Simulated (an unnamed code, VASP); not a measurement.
## SnO3 in VASP and in the unnamed code

```
Sn O
1.0
     4.07659    0.00000    0.00000
     0.00000    4.07659    0.00000
     0.00000    0.00000    4.07659
Sn O
1 3
Cartesian
  0.0000 0.0000 0.0000
  0.0000 0.0000 2.0383
  0.0000 2.0383 0.0000
  2.0383 0.0000 0.0000
```

Change from the starting cell: species swapped into the AlF3 type (Pm-3m, No. 221).

Alike in both runs: functional PBE; k mesh 5 × 5 × 5; occupations gaussian, width 0.2 eV; no spin polarisation.

The unnamed code relaxed the structure, and its values are those at the end. VASP's run is a single point on that final structure, the one shown.

|  | VASP | unnamed code |
| --- | --- | --- |
| version | VASP 6.6.1 | unnamed code |
| potentials or method | VASP PAW PBE potentials, release 64 (Sn_d, O), cutoff 600 eV | scalar-relativistic, plane waves, PAW |
| valence electrons in the cell | 32 | 32 |

```tsv
	VASP	unnamed code	unnamed code less VASP
gap on the k mesh at the Fermi level (eV)	none	none	-
pressure (GPa)	0.2	0.0	-0.19
```

A gap of «none» marks a metal or a gap that the smearing closes.

Cost of the runs:

|  | VASP | unnamed code |
| --- | --- | --- |
| wall time | not given | 5 s |
| run on | 1 core | 1 thread |
| processor | Intel Xeon Platinum 8375C (Ice Lake) | Intel Xeon 6975P-C (Granite Rapids) |
| launch command | `mpirun -np 1 vasp_std > vasp.out` | `dft run input.yaml --threads 1 --pin off --max-ram 2560MiB --backend cpu --events-out ev --progress --plain --runs-dir out` |

Each run was timed once on a host shared with other jobs, which can slow it. The unnamed code's time covers its whole relaxation, of 8 steps. The unnamed code was a development build.
